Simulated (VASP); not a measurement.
# CsH in VASP: notebook

CsH is run at these levels: r2SCAN; tasks: single point.

All numbers are computed with VASP 6.6.1; they aren't measurements. Logs are shortened: lines on timing, memory, paths and dates and some standing lists are left out, and cuts for length are marked.

### 1 The cell of the first run

The structure is cubic, space group Pm-3m (No. 221). Conventional cell: a = 3.799 Å, b = 3.799 Å, c = 3.799 Å, α = 90.00°, β = 90.00°, γ = 90.00°. Within 4.3 Å of Cs (site symmetry m-3m) lie 8 H at 3.29 Å and 6 Cs at 3.80 Å. H (site symmetry m-3m) has 8 Cs at 3.29 Å and 6 H at 3.80 Å within 4.3 Å.

### 2 Single point, r2SCAN

POSCAR

```
CsH
1.0
    3.7993164973      0.0000000000      0.0000000000
    0.0000000000      3.7993164973      0.0000000000
    0.0000000000      0.0000000000      3.7993164973
Cs H
1 1
Direct
    0.0000000000      0.0000000000      0.0000000000
    0.5000000000      0.5000000000      0.5000000000
```

INCAR.step1

```
SYSTEM = CsH
PREC = Accurate
ENCUT = 550
ISMEAR = 0
SIGMA = 0.01
LREAL = .FALSE.
LASPH = .TRUE.
NELM = 120
NBANDS = 12
GGA = PE
ALGO = Normal
EDIFF = 1E-5
LWAVE = .TRUE.
LCHARG = .FALSE.
GGA_COMPAT = .FALSE.
```

INCAR.step2

```
SYSTEM = CsH
PREC = Accurate
ENCUT = 550
EDIFF = 1E-6
ISMEAR = 0
SIGMA = 0.01
LREAL = .FALSE.
LASPH = .TRUE.
NELM = 120
ALGO = Normal
ISIF = 2
LWAVE = .FALSE.
LCHARG = .FALSE.
METAGGA = R2SCAN
LMIXTAU = .TRUE.
NBANDS = 12
ISTART = 1
GGA_COMPAT = .FALSE.
```

KPOINTS

```
regular mesh
0
G
  6 6 6
  0 0 0
```

Potentials or basis: VASP PAW PBE potentials, release 64 (Cs_sv, H).

Command:

```sh
cat potpaw_PBE.64/Cs_sv/POTCAR potpaw_PBE.64/H/POTCAR > POTCAR
cp INCAR.step1 INCAR
mpirun -np 1 vasp_std > vasp.out
cp INCAR.step2 INCAR
mpirun -np 1 vasp_std > vasp.out
```

OUTCAR:

```text
SYSTEM = CsH
   PREC = Accurate
   ENCUT = 550
   EDIFF = 1E-6
   ISMEAR = 0
   LREAL = .FALSE.
   LASPH = .TRUE.
   NELM = 120
   ISIF = 2
   METAGGA = R2SCAN
   ISTART = 1

 ion  position               nearest neighbor table
   1  0.000  0.000  0.000-
   2  0.500  0.500  0.500-

  LATTYP: Found a simple cubic cell.
 ALAT       =     3.7993164973

  Lattice vectors:

 A1 = (   3.7993164973,   0.0000000000,   0.0000000000)
 A2 = (   0.0000000000,   3.7993164973,   0.0000000000)
 A3 = (   0.0000000000,   0.0000000000,   3.7993164973)

Analysis of symmetry for initial positions (statically):
=====================================================================
 Subroutine PRICEL returns:
 Original cell was already a primitive cell.

 Routine SETGRP: Setting up the symmetry group for a
 simple cubic supercell.

 Subroutine GETGRP returns: Found 48 space group operations
 (whereof 48 operations were pure point group operations)
 out of a pool of 48 trial point group operations.

The static configuration has the point symmetry O_h .

Analysis of symmetry for dynamics (positions and initial velocities):
=====================================================================
 Subroutine PRICEL returns:
 Original cell was already a primitive cell.

 Routine SETGRP: Setting up the symmetry group for a
 simple cubic supercell.

 Subroutine GETGRP returns: Found 48 space group operations
 (whereof 48 operations were pure point group operations)
 out of a pool of 48 trial point group operations.

The dynamic configuration has the point symmetry O_h .

 Subroutine INISYM returns: Found 48 space group operations
 (whereof 48 operations are pure point group operations),
 and found     1 'primitive' translations

----------------------------------------------------------------------------------------

                                     Primitive cell

  volume of cell :      54.8424

  direct lattice vectors                    reciprocal lattice vectors
     3.799316497  0.000000000  0.000000000     0.263205237  0.000000000  0.000000000
     0.000000000  3.799316497  0.000000000     0.000000000  0.263205237  0.000000000
     0.000000000  0.000000000  3.799316497     0.000000000  0.000000000  0.263205237

  length of vectors
     3.799316497  3.799316497  3.799316497     0.263205237  0.263205237  0.263205237

  position of ions in fractional coordinates (direct lattice)
     0.000000000  0.000000000  0.000000000
     0.500000000  0.500000000  0.500000000

  ion indices of the primitive-cell ions
   primitive index   ion index
                 1           1
                 2           2

----------------------------------------------------------------------------------------

 KPOINTS: regular mesh

Automatic generation of k-mesh.
 Grid dimensions read from file:
 generate k-points for:    6    6    6

 Generating k-lattice:

  Cartesian coordinates                     Fractional coordinates (reciprocal lattice)
     0.043867540  0.000000000  0.000000000     0.166666667  0.000000000  0.000000000
     0.000000000  0.043867540  0.000000000     0.000000000  0.166666667  0.000000000
     0.000000000  0.000000000  0.043867540     0.000000000  0.000000000  0.166666667

  Length of vectors
     0.043867540  0.043867540  0.043867540

  Shift w.r.t. Gamma in fractional coordinates (k-lattice)
     0.000000000  0.000000000  0.000000000

 Subroutine IBZKPT returns following result:
 ===========================================

 Found     20 irreducible k-points:

 Following reciprocal coordinates:
            Coordinates               Weight
  0.000000  0.000000  0.000000      1.000000
  0.166667  0.000000  0.000000      6.000000
  0.333333  0.000000  0.000000      6.000000
  0.500000  0.000000  0.000000      3.000000
  0.166667  0.166667  0.000000     12.000000
  0.333333  0.166667  0.000000     24.000000
[... 12 lines left out ...]
  0.500000  0.500000  0.333333      6.000000
  0.500000  0.500000  0.500000      1.000000
   k-points           NKPTS =     20   k-points in BZ     NKDIM =     20   number of bands    NBANDS=     12
   number of dos      NEDOS =    301   number of ions     NIONS =      2
   total plane-waves  NPLWV =  27000
   dimension x,y,z NGX =    30 NGY =   30 NGZ =   30
   dimension x,y,z NGXF=    60 NGYF=   60 NGZF=   60
   ions per type =               1   1
   NGX,Y,Z   is equivalent  to a cutoff of  13.13, 13.13, 13.13 a.u.
   NGXF,Y,Z  is equivalent  to a cutoff of  26.25, 26.25, 26.25 a.u.
 SYSTEM =  CsH
   PREC   = accura    normal or accurate (medium, high low for compatibility)
   ISTART =      1    job   : 0-new  1-cont  2-samecut
   ICHARG =      0    charge: 1-file 2-atom 10-const
   ISPIN  =      1    spin polarized calculation?
   LNONCOLLINEAR =      F non collinear calculations
   LSORBIT =      F    spin-orbit coupling
   LASPH  =      T    aspherical Exc in radial PAW
   ENCUT  =  550.0 eV  40.42 Ry    6.36 a.u.   7.27  7.27  7.27*2*pi/ulx,y,z
   NELM   =    120;   NELMIN=  2; NELMDL=  0     # of ELM steps
   EDIFF  = 0.1E-05   stopping-criterion for ELM
   LREAL  =      F    real-space projection
   EDIFFG = 0.1E-04   stopping-criterion for IOM
   NSW    =      0    number of steps for IOM
   IBRION =     -1    ionic relax: 0-MD 1-quasi-New 2-CG
   NFREE  =      0    steps in history (QN), initial steepest desc. (CG)
   ISIF   =      2    stress and relaxation
   ISYM   =      2    0-nonsym 1-usesym 2-fastsym
   POTIM  = 0.5000    time-step for ionic-motion
   TEBEG  =    0.0;   TEEND  =   0.0 temperature during run
   PSTRESS=    0.0 pullay stress
   NELECT =      10.0000    total number of electrons
   NUPDOWN=      -1.0000    fix difference up-down
   EMIN   =  10.00;   EMAX   =-10.00  energy-range for DOS
   EFERMI =   0.00;   METHOD = LEGACY
   ISMEAR =     0;   SIGMA  =   0.01  broadening in eV -4-tet -1-fermi 0-gaus
   EFERMI_NEDOS =   21; number of points for ismear=-14 and -15
   IALGO  =     38    algorithm
   IMIX   =      4    mixing-type and parameters
     AMIX     =   0.40;   BMIX     =  1.00
     AMIX_MAG =   1.60;   BMIX_MAG =  1.00
  volume/ion in A,a.u.               =      27.42       185.05
  Fermi-wavevector in a.u.,A,eV,Ry     =   0.928331  1.754291 11.725471  0.861798
  Thomas-Fermi vector in A             =   2.054496
   LORBIT       =      0    0 simple, 1 ext, 2 COOP (PROOUT), +10 PAW based schemes
   METAGGA = R2SCAN    functional components
   LHFCALC =     F    Hartree Fock is set to
   AEXX    =    0.0000 exact exchange contribution
   IVDW    =     0    specifies the selected vdW correction
   LEPSILON=     F    determine dielectric tensor
   LRPA    =     F    only Hartree local field effects (RPA)
 non-spin polarized calculation
 Gauss-broadening in eV      SIGMA  =   0.01
  energy-cutoff  :      550.00
  volume of cell :       54.84
 maximum number of plane-waves:      1640
 NGX is ok and might be reduce to    30

 number of electron      10.0000002 magnetization

 Free energy of the ion-electron system (eV)
  ---------------------------------------------------
  ext. energy  EPLUGINS =         0.00000000
  ---------------------------------------------------
  free energy    TOTEN  =       -28.95585874 eV

  energy without entropy =      -28.95585874  energy(sigma->0) =      -28.95585874

 E-fermi :   0.6529     XC(G=0):  -8.3371

 val. band max:        0.5286769975   @ k =   0.5000   0.5000   0.5000
 cond. band min:       3.6736075606   @ k =   0.5000   0.5000   0.5000
 fundamental gap:      3.1449305631
 Fermi energy:         0.6529023594

 k-point     1 :       0.0000    0.0000    0.0000
  band No.  band energies     occupation
      1     -21.9435      2.00000
      2      -7.6034      2.00000
      3      -7.6034      2.00000
      4      -7.6034      2.00000
      5      -1.3773      2.00000
      6       4.3397      0.00000
      7       4.3397      0.00000
      8       8.6344      0.00000
      9      10.6001      0.00000
     10      10.6001      0.00000
     11      10.6001      0.00000
     12      11.7411      0.00000

 k-point     2 :       0.1667    0.0000    0.0000
  band No.  band energies     occupation
      1     -21.9017      2.00000
      2      -8.0647      2.00000
      3      -7.5641      2.00000
      4      -7.5641      2.00000
      5      -0.9803      2.00000
      6       4.5070      0.00000
      7       4.8308      0.00000
      8       8.0218      0.00000
      9       9.0728      0.00000
     10       9.0728      0.00000
     11      10.6995      0.00000
     12      12.4270      0.00000

 k-point     3 :       0.3333    0.0000    0.0000
  band No.  band energies     occupation
      1     -21.8158      2.00000
      2      -8.8424      2.00000
      3      -7.4835      2.00000
      4      -7.4835      2.00000
      5      -0.1854      2.00000
      6       4.4373      0.00000
      7       4.9010      0.00000
      8       7.6724      0.00000
      9       7.6724      0.00000
     10       9.3999      0.00000
     11      10.9153      0.00000
     12      11.7833      0.00000
[... 226 lines left out ...]
 k-point    19 :       0.5000    0.5000    0.3333
  band No.  band energies     occupation
      1     -21.4914      2.00000
      2      -8.6817      2.00000
      3      -8.6817      2.00000
      4      -8.3235      2.00000
      5       0.0886      2.00000
      6       4.2297      0.00000
      7       4.2297      0.00000
      8       4.5599      0.00000
      9       9.5693      0.00000
     10      12.6685      0.00000
     11      12.6685      0.00000
     12      12.8398      0.00000

 k-point    20 :       0.5000    0.5000    0.5000
  band No.  band energies     occupation
      1     -21.4511      2.00000
      2      -8.6211      2.00000
      3      -8.6211      2.00000
      4      -8.6211      2.00000
      5       0.5287      2.00000
      6       3.6736      0.00000
      7       3.6736      0.00000
      8       3.6736      0.00000
      9      12.9152      0.00000
     10      12.9152      0.00000
     11      13.4016      0.00000
     12      13.4016      0.00000

------------------------ aborting loop because EDIFF is reached ----------------------------------------

  FORCE on cell =-STRESS in cart. coord.  units (eV):
  Direction    XX          YY          ZZ          XY          YZ          ZX
  --------------------------------------------------------------------------------------
  -------------------------------------------------------------------------------------
  Total        0.0843619      0.0843619      0.0843619      0.0000000     -0.0000000      0.0000000
  in kB        2.4645673      2.4645673      2.4645673      0.0000000     -0.0000000      0.0000000
  external PRESSURE =       2.4645673 kB  Pullay stress =       0.0000000 kB

 VOLUME and BASIS-vectors are now :
 -----------------------------------------------------------------------------
  energy-cutoff  :      550.00
  volume of cell :       54.84
      direct lattice vectors                 reciprocal lattice vectors
     3.799316497  0.000000000  0.000000000     0.263205237  0.000000000  0.000000000
     0.000000000  3.799316497  0.000000000     0.000000000  0.263205237  0.000000000
     0.000000000  0.000000000  3.799316497     0.000000000  0.000000000  0.263205237

 POSITION                                       TOTAL-FORCE (eV/Angst)
 -----------------------------------------------------------------------------------
      0.00000      0.00000      0.00000         0.000000      0.000000      0.000000
      1.89966      1.89966      1.89966         0.000000      0.000000      0.000000
 -----------------------------------------------------------------------------------
    total drift:                                0.000000      0.000000     -0.000000

  FREE ENERGIE OF THE ION-ELECTRON SYSTEM (eV)
  ---------------------------------------------------
  free  energy   TOTEN  =       -28.9558587415 eV

  energy  without entropy=      -28.9558587415  energy(sigma->0) =      -28.95585874
```

Run time: 49 s. Hardware: 1 thread of Intel Xeon 8481C, shared host; peak memory 0.17 GiB.

Results:

* Free energy: -28.9559 eV
* Pressure: 0.2 GPa
* Band gap on the k mesh: 3.14 eV

Levels at points of the mesh, in eV from the valence-band top:
| k point | band 2 | band 3 | band 4 | band 5 | band 6 | band 7 | band 8 | band 9 |
| --- | --- | --- | --- | --- | --- | --- | --- | --- |
| (0.00, 0.00, 0.00) | -8.13 | -8.13 | -8.13 | -1.91 | 3.81 | 3.81 | 8.11 | 10.07 |
| (0.50, 0.00, 0.00) | -9.71 | -7.97 | -7.97 | -0.23 | 3.25 | 4.61 | 6.64 | 6.64 |
| (0.50, 0.50, 0.00) | -9.38 | -9.38 | -7.83 | -1.25 | 5.04 | 6.91 | 7.51 | 7.51 |
| (0.50, 0.50, 0.50) | -9.15 | -9.15 | -9.15 | 0.00 | 3.14 | 3.14 | 3.14 | 12.39 |

Caveat: the PAW data sets were made with another functional, which shifts forces and pressure a little; spin-orbit coupling is left out, which moves the levels of the heavy elements. A k mesh can miss the band edges.

### 3 Single point, r2SCAN (equal xy, yz and zx engineering shears of -0.5 %)

POSCAR

```
CsH
1.0
    3.8184085400     -0.0095460214     -0.0095460214
   -0.0095460214      3.8184085400     -0.0095460214
   -0.0095460214     -0.0095460214      3.8184085400
Cs H
1 1
Direct
    0.0000000000      0.0000000000      0.0000000000
    0.5000000000      0.5000000000      0.5000000000
```

INCAR.step1

```
SYSTEM = CsH
PREC = Accurate
ENCUT = 550
ISMEAR = 0
SIGMA = 0.01
LREAL = .False.
LASPH = .True.
NELM = 120
NBANDS = 12
GGA = PE
ALGO = Normal
EDIFF = 1E-5
LWAVE = .True.
LCHARG = .False.
GGA_COMPAT = .False.
```

INCAR.step2

```
SYSTEM = CsH
PREC = Accurate
ENCUT = 550
EDIFF = 1E-6
ISMEAR = 0
SIGMA = 0.01
LREAL = .False.
LASPH = .True.
NELM = 120
ALGO = Normal
ISIF = 2
LWAVE = .False.
LCHARG = .False.
METAGGA = R2SCAN
LMIXTAU = .True.
NBANDS = 12
ISTART = 1
GGA_COMPAT = .False.
```

KPOINTS

```
Automatic mesh
0
Gamma
  6 6 6
  0 0 0
```

Potentials or basis: VASP PAW PBE potentials, release 64 (Cs_sv, H).

Command:

```sh
cat potpaw_PBE.64/Cs_sv/POTCAR potpaw_PBE.64/H/POTCAR > POTCAR
cp INCAR.step1 INCAR
mpirun -np 1 vasp_std > vasp.out
cp INCAR.step2 INCAR
mpirun -np 1 vasp_std > vasp.out
```

Wall time 84 s (1 thread of Intel Xeon 8481C, shared host); peak memory 0.18 GiB.

The run converged. Its results:

| Item | Value |
| --- | --- |
| Free energy | -28.9566 eV |
| Pressure | 0.0 GPa |
| Band gap on the k mesh | 3.14 eV |

Levels at points of the mesh, in eV from the valence-band top:
| k point | band 3 | band 4 | band 5 | band 6 | band 7 | band 8 |
| --- | --- | --- | --- | --- | --- | --- |
| (0.00, 0.00, 0.00) | -8.17 | -8.17 | -1.90 | 3.81 | 3.81 | 7.97 |
| (0.50, 0.00, 0.00) | -8.02 | -8.02 | -0.25 | 3.21 | 4.60 | 6.59 |
| (0.50, 0.50, 0.00) | -9.38 | -7.88 | -1.23 | 4.99 | 6.84 | 7.40 |
| (0.50, 0.50, 0.50) | -9.16 | -9.15 | 0.00 | 3.14 | 3.14 | 3.18 |

Caveat: the cell differs from its parent crystal (equal xy, yz and zx engineering shears of -0.5 %); the PAW data sets were made with another functional, which shifts forces and pressure a little; spin-orbit coupling is left out, which moves the levels of the heavy elements.

### 4 Single point, r2SCAN (0.01, 0.01] A)

POSCAR

```
CsH
1.0
    3.8184085400      0.0000000000      0.0000000000
    0.0000000000      3.8184085400      0.0000000000
    0.0000000000      0.0000000000      3.8184085400
Cs H
1 1
Direct
    0.0026188921      0.0026188921      0.0026188921
    0.5000000000      0.5000000000      0.5000000000
```

INCAR.step1 is that of step 3.

INCAR.step2 is that of step 3.

KPOINTS

```
regular mesh
0
Gamma
  6 6 6
  0 0 0
```

Command:

```sh
cat potpaw_PBE.64/Cs_sv/POTCAR potpaw_PBE.64/H/POTCAR > POTCAR
cp INCAR.step1 INCAR
mpirun -np 1 vasp_std > vasp.out
cp INCAR.step2 INCAR
mpirun -np 1 vasp_std > vasp.out
```

Wall time 75 s (1 thread of Intel Xeon 8481C, shared host); peak memory 0.18 GiB.

Results (log left out):

```
Free energy            : -28.9566 eV
Pressure               : 0.0 GPa
Largest force          : 0.009 eV/Å
Band gap on the k mesh : 3.15 eV
```

Forces in eV/Å, atoms in the order of the input:
```
Cs  -0.005 -0.005 -0.005
H    0.005  0.005  0.005
```

Levels at points of the mesh, in eV from the valence-band top:
```csv
k point,band 3,band 4,band 5,band 6,band 7,band 8
"(0.00, 0.00, 0.00)",-8.17,-8.17,-1.90,3.81,3.81,7.98
"(0.50, 0.00, 0.00)",-8.02,-8.02,-0.25,3.21,4.60,6.60
"(0.50, 0.50, 0.00)",-9.38,-7.88,-1.23,5.00,6.84,7.42
"(0.50, 0.50, 0.50)",-9.16,-9.16,0.00,3.15,3.15,3.15
```

Caveat: the cell differs from its parent crystal (0.01, 0.01] A); the PAW data sets were made with another functional, which shifts forces and pressure a little; spin-orbit coupling is left out, which moves the levels of the heavy elements. A k mesh can miss the band edges.

### 5 Single point, r2SCAN (0.01, 0.01] A)

POSCAR is that of step 4.

INCAR.step1

```
  ALGO = Normal
  EDIFF = 1E-5
  ENCUT = 550
  GGA = PE
  GGA_COMPAT = F
  ISMEAR = 0
  LASPH = T
  LCHARG = F
  LREAL = F
  LWAVE = T
  NBANDS = 12
  NELM = 120
  PREC = Accurate
  SIGMA = 0.01
```

INCAR.step2

```
  ALGO = Normal
  EDIFF = 1E-6
  ENCUT = 550
  GGA_COMPAT = F
  ISIF = 2
  ISMEAR = 0
  ISTART = 1
  LASPH = T
  LCHARG = F
  LMIXTAU = T
  LREAL = F
  LWAVE = F
  METAGGA = R2SCAN
  NBANDS = 12
  NELM = 120
  PREC = Accurate
  SIGMA = 0.01
```

KPOINTS

```
k-points
0
Gamma
  6 6 6
```

Command:

```sh
cat potpaw_PBE.64/Cs_sv/POTCAR potpaw_PBE.64/H/POTCAR > POTCAR
cp INCAR.step1 INCAR
mpirun -np 1 vasp_std > vasp.out
cp INCAR.step2 INCAR
mpirun -np 1 vasp_std > vasp.out
```

Wall time 76 s (1 thread of Intel Xeon (Emerald Rapids), shared host); peak memory 0.18 GiB.

It converged, with:

```yaml
Free_energy: -28.9566 eV
Pressure: 0.0 GPa
Largest_force: 0.009 eV/Å
Band_gap_on_the_k_mesh: 3.15 eV
```

Forces on the atoms (eV/Å):
```
Cs  -0.005 -0.005 -0.005
H    0.005  0.005  0.005
```

Levels at points of the mesh, in eV from the valence-band top:
```
           k point  band 2  band 3  band 4  band 5  band 6  band 7  band 8  band 9
(0.00, 0.00, 0.00)   -8.17   -8.17   -8.17   -1.90    3.81    3.81    7.98    9.98
(0.50, 0.00, 0.00)   -9.70   -8.02   -8.02   -0.25    3.21    4.60    6.60    6.60
(0.50, 0.50, 0.00)   -9.38   -9.38   -7.88   -1.23    5.00    6.84    7.42    7.43
(0.50, 0.50, 0.50)   -9.16   -9.16   -9.16    0.00    3.15    3.15    3.15   12.25
```

Caveat: the cell differs from its parent crystal (0.01, 0.01] A); the PAW data sets were made with another functional, which shifts forces and pressure a little; spin-orbit coupling is left out, which moves the levels of the heavy elements.

### 6 Overview

```csv
cell,gap on the mesh (eV),pressure (GPa)
"a = 3.799 Å, 2 atoms, atomic positions A",3.14,0.2
"a = 3.818 Å, angles 90.3°, 2 atoms, atomic positions A",3.14,0.0
"a = 3.818 Å, 2 atoms, atomic positions B",3.15,0.0
```

Alike in all rows: task single point; level r2SCAN; potentials or basis VASP PAW PBE potentials, release 64 (Cs_sv, H); no spin polarisation; k mesh 6 × 6 × 6; cutoff (eV) 550; smearing gaussian 0.01 eV.

Caveats: the PAW data sets were made with another functional, which shifts forces and pressure a little; spin-orbit coupling is left out, which moves the levels of the heavy elements.

Absolute energies hang on the potentials; compare differences alone.
